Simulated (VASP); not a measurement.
Write the native input for VASP 6.6.1 that does the following.

* Task: single point
* Functional: r2SCAN
* Potentials or basis: VASP PAW PBE potentials, release 64 (Hf_pv, O)
* Cutoff: 660 eV
* k mesh: 6 × 6 × 4, shifted
* Occupations: gaussian, width 0.01 eV
* Spin: no spin polarisation
* Dipole correction: no
* Further INCAR settings: ALGO = Normal; EDIFF = 1e-06; NBANDS = 31

The system is HfO2.

```
CELL_PARAMETERS angstrom
3.57658 0.00000 0.00000
0.00000 3.57658 0.00000
0.00000 0.00000 5.20208
ATOMIC_POSITIONS crystal
Hf 0.50000 0.50000 0.50000
Hf 0.00000 0.00000 0.00000
O 0.00000 0.50000 0.69620
O 0.50000 0.00000 0.80380
O 0.50000 0.00000 0.30380
O 0.00000 0.50000 0.19620
```

These files were run (other wordings do the same):

POSCAR

```
HfO2
1.0
    3.5765820469      0.0000000000      0.0000000000
    0.0000000000      3.5765820469      0.0000000000
    0.0000000000      0.0000000000      5.2020757295
Hf O
2 4
Direct
    0.5000000000      0.5000000000      0.5000000000
    0.0000000000      0.0000000000      0.0000000000
    0.0000000000      0.5000000000      0.6961972201
    0.5000000000      0.0000000000      0.8038027799
    0.5000000000      0.0000000000      0.3038027799
    0.0000000000      0.5000000000      0.1961972201
```

INCAR.step1

```
SYSTEM = HfO2
  PREC = Accurate
  ENCUT = 660
  ISMEAR = 0
  SIGMA = 0.01
  LREAL = .False.
  LASPH = .True.
  NELM = 120
  NBANDS = 31
  GGA = PE
  ALGO = Normal
  EDIFF = 1E-5
  LWAVE = .True.
  LCHARG = .False.
  GGA_COMPAT = .False.
```

INCAR.step2

```
SYSTEM = HfO2
  PREC = Accurate
  ENCUT = 660
  EDIFF = 1E-6
  ISMEAR = 0
  SIGMA = 0.01
  LREAL = .False.
  LASPH = .True.
  NELM = 120
  ALGO = Normal
  ISIF = 2
  LWAVE = .False.
  LCHARG = .False.
  METAGGA = R2SCAN
  LMIXTAU = .True.
  NBANDS = 31
  ISTART = 1
  GGA_COMPAT = .False.
```

KPOINTS

```
Automatic mesh
0
Gamma
  6 6 4
  0.5 0.5 0.5
```

Potentials or basis: VASP PAW PBE potentials, release 64 (Hf_pv, O).

The run is started by

```bash
$ cat potpaw_PBE.64/Hf_pv/POTCAR potpaw_PBE.64/O/POTCAR > POTCAR
$ cp INCAR.step1 INCAR
$ mpirun -np 1 vasp_std > vasp.out
$ cp INCAR.step2 INCAR
$ mpirun -np 1 vasp_std > vasp.out
```

Results of the run:

```yaml
Pressure: -3.9 GPa
Largest_force: 0.067 eV/Å
Band_gap_on_the_k_mesh: 5.58 eV
```

Caveat: the cell stands under tension; the PAW data sets were made with another functional, which shifts forces and pressure a little; spin-orbit coupling is left out, which moves the levels of the heavy elements; a shifted mesh leaves out Γ, where band edges can lie.

Run time: 3.3 min on 1 thread of Oxide Virtual Turin-like Processor, on a shared host, peak memory 0.19 GiB.
